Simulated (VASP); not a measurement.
Cl: single point with PBE+D4

Crystal: Cl.

```
Cl
1.0
     3.28362   -2.03509    0.00000
     3.28362    2.03509    0.00000
     0.00000    0.00000    8.08888
Cl
4
Direct
  0.37543 0.62457 0.39111
  0.12457 0.87543 0.89111
  0.62457 0.37543 0.60889
  0.87543 0.12457 0.10889
```

```json
{"Program": "VASP 6.6.1", "Task": "single point", "Functional": "PBE", "Dispersion": "D4", "Potentials or basis": "VASP PAW PBE potentials, release 64 (Cl)", "Cutoff": "520 eV", "k mesh": "7 × 7 × 4", "Occupations": "fermi-dirac, width 0.05 eV", "Spin": "no spin polarisation"}
```

- Pressure: -0.4 GPa
- Largest force: 0.173 eV/Å
- Band gap on the k mesh: 2.24 eV
- Dispersion energy per atom: -0.174 eV

Forces in eV/Å, atoms in the order of the input:
```
Cl   0.000 -0.083  0.151
Cl   0.000  0.083  0.151
Cl   0.000  0.083 -0.151
Cl   0.000 -0.083 -0.151
```

Stress tensor (GPa, compression positive):
```
-0.06  0.00  0.00
 0.00 -0.27  0.00
 0.00  0.00 -0.76
```

Levels at points of the mesh, in eV from the valence-band top:
| k point | band 11 | band 12 | band 13 | band 14 | band 15 | band 16 | band 17 | band 18 |
| --- | --- | --- | --- | --- | --- | --- | --- | --- |
| (0.00, 0.00, 0.00) | -0.99 | -0.37 | -0.20 | 0.00 | 2.24 | 3.09 | 6.87 | 7.23 |
| (0.00, 0.00, 0.50) | -0.83 | -0.83 | -0.10 | -0.10 | 2.59 | 2.59 | 7.33 | 7.33 |

It took 39 s on 1 thread of AMD EPYC 9R45 96-Core Processor (Zen 5) (shared host), peak memory 0.22 GiB.

A k mesh can miss the band edges.
